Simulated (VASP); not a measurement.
# LaTi6N8 (a cell with a defect): single point with LDA

The system is LaTi6N8 (a cell with a defect).

```
Ti N La
1.0
     0.00000    4.24659    4.24659
     4.24659    0.00000    4.24659
     4.24659    4.24659    0.00000
Ti N La
6 8 1
Direct
  0.00727 0.99310 0.00041
  0.99176 0.49654 0.00733
  0.99168 0.49651 0.50567
  0.50381 0.00862 0.99348
  0.50385 0.00866 0.49517
  0.49782 0.50257 0.00041
  0.26731 0.26933 0.23228
  0.24159 0.24812 0.75574
  0.25635 0.74414 0.21770
  0.25627 0.74405 0.78309
  0.74347 0.25689 0.22516
  0.74348 0.25694 0.77563
  0.75230 0.75878 0.24506
  0.73104 0.73307 0.76854
  0.01170 0.98867 0.50041
```

```yaml
Program: VASP 6.6.1
Task: single point
Functional: LDA
Potentials_or_basis: VASP PAW LDA potentials, release 64 (Ti_sv, N, La)
Cutoff: 520 eV
k_mesh: 4 × 4 × 4
Occupations: methfessel-paxton, width 0.1 eV
Spin: no spin polarisation
```

| Quantity | Value |
| --- | --- |
| Pressure | 13.3 GPa |
| Largest force | 0.259 eV/Å |
| Band gap on the k mesh | zero (an odd number of electrons rules out a gap without spin polarisation) |

Forces on the atoms (eV/Å):
```
Ti  -0.033  0.034  0.000
Ti  -0.007 -0.007 -0.013
Ti   0.007  0.007 -0.012
Ti   0.007  0.008  0.014
Ti  -0.007 -0.007  0.014
Ti   0.020 -0.020 -0.001
N   -0.006  0.006  0.037
N   -0.008  0.008 -0.249
N   -0.061 -0.252  0.000
N    0.252  0.061  0.000
N   -0.220 -0.062  0.000
N    0.062  0.221  0.000
N   -0.007  0.006  0.248
N   -0.006  0.006 -0.037
La   0.008 -0.009  0.000
```

Stress tensor (GPa, compression positive):
```
12.94  9.01  0.00
 9.01 12.93  0.00
 0.00  0.00 13.89
```

Levels at points of the mesh, in eV from the Fermi level:
```tsv
k point	band 58	band 59	band 60	band 61	band 62	band 63	band 64	band 65
(0.00, 0.00, 0.00)	-1.40	-1.33	-1.31	-0.91	-0.91	-0.33	0.43	0.57
(0.50, 0.00, 0.00)	-2.29	-1.67	-1.52	0.14	0.27	0.30	0.50	0.67
(0.00, 0.50, 0.00)	-2.29	-1.67	-1.52	0.14	0.27	0.30	0.50	0.67
(0.00, 0.00, 0.50)	-1.96	-1.60	-1.19	0.18	0.36	0.38	0.54	0.58
(0.50, 0.50, 0.50)	-1.96	-1.60	-1.19	0.18	0.36	0.38	0.54	0.58
(0.50, 0.50, 0.00)	-1.77	-1.59	-1.49	-0.88	0.65	1.00	1.11	1.29
(0.00, 0.50, 0.50)	-1.71	-1.62	-1.26	-0.62	-0.25	1.19	1.22	1.46
(0.50, 0.00, 0.50)	-1.71	-1.62	-1.26	-0.62	-0.25	1.19	1.22	1.47
```

Run time: 27 min on 1 thread of Oxide Virtual Turin-like Processor, on a shared host, peak memory 0.44 GiB.

Caveat: spin-orbit coupling is left out, which moves the levels of the heavy elements; an odd number of electrons without spin polarisation forces a metal; a magnetic or distorted state may lie lower.
